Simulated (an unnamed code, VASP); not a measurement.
In8O11: VASP beside the unnamed code

```xyz
19
Lattice="-2.6811 -4.8160 0.0551 -2.8325 1.6366 4.9114 -5.5242 3.3603 -4.8600" Properties=species:S:1:pos:R:3 pbc="T T T"
In   -2.7244   -1.5420    0.3984
In   -5.5418    3.2117    0.4487
In   -5.5335    0.0960    2.1734
In   -5.5031    3.2358   -2.8471
In   -8.4566    1.6036   -0.4292
In   -5.4673   -3.1197   -0.2409
In   -5.5128    0.1097   -2.0711
In   -5.3106   -3.1085    3.0126
O    -3.9034    0.1207    3.7586
O    -6.6668   -1.4752   -1.1433
O    -3.5782   -0.0761   -1.1965
O    -6.3912    1.9536   -1.2048
O    -3.5409   -2.9437   -1.1696
O    -7.1859    0.1488   -3.5457
O    -4.3814    1.6710    1.2939
O    -1.9317    0.2487    1.2912
O    -7.5209    0.2665    1.2673
O    -4.6746   -1.6798    1.2866
O    -7.5333    3.1137    1.2058
```

Alike in both runs: task single point; functional PBE; k mesh 6 × 6 × 4; occupations gaussian, width 0.02 eV; no spin polarisation.

|  | VASP | unnamed code |
| --- | --- | --- |
| version | VASP 6.6.1 | unnamed code |
| potentials or method | VASP PAW PBE potentials, release 64 (In_d, O) | scalar-relativistic, plane waves, PAW |
| plane-wave cutoff (eV) | 600 | 420 |
| valence electrons in the cell | 170 | 170 |

|  | VASP | unnamed code | unnamed code less VASP |
| --- | --- | --- | --- |
| gap on the k mesh at the Fermi level (eV) | 0.64 | 0.65 | +0.002 |
| least direct gap on the mesh (eV) | 1.25 | 1.25 | +0.003 |
| pressure (GPa) | 0.3 | 0.0 | -0.23 |
| traceless stress, the component that is largest in VASP (GPa) | -0.11 | -0.01 | +0.101 |
| rms of the force components (eV/Å) | 0.013 | 0.013 | +0.0005 |

Atom by atom the forces differ by 0.010 eV/Å (rms over components).

How long it took:

|  | VASP | unnamed code |
| --- | --- | --- |
| wall time | not given | 55 s |
| run on | 4 cores (one MPI rank each) | 4 threads |
| processor | Intel Xeon 6975P-C (Granite Rapids) | Intel Xeon 6975P-C (Granite Rapids) |
| launch command | `mpirun -np 4 vasp_std > vasp.out` | `dft run input.yaml --threads 4 --pin off --max-ram 9216MiB --backend cpu --events-out ev --progress --plain --runs-dir out` |

Each run was timed once on a host shared with other jobs, which can slow it. A run may also have computed things that aren't shown. The unnamed code was a development build.
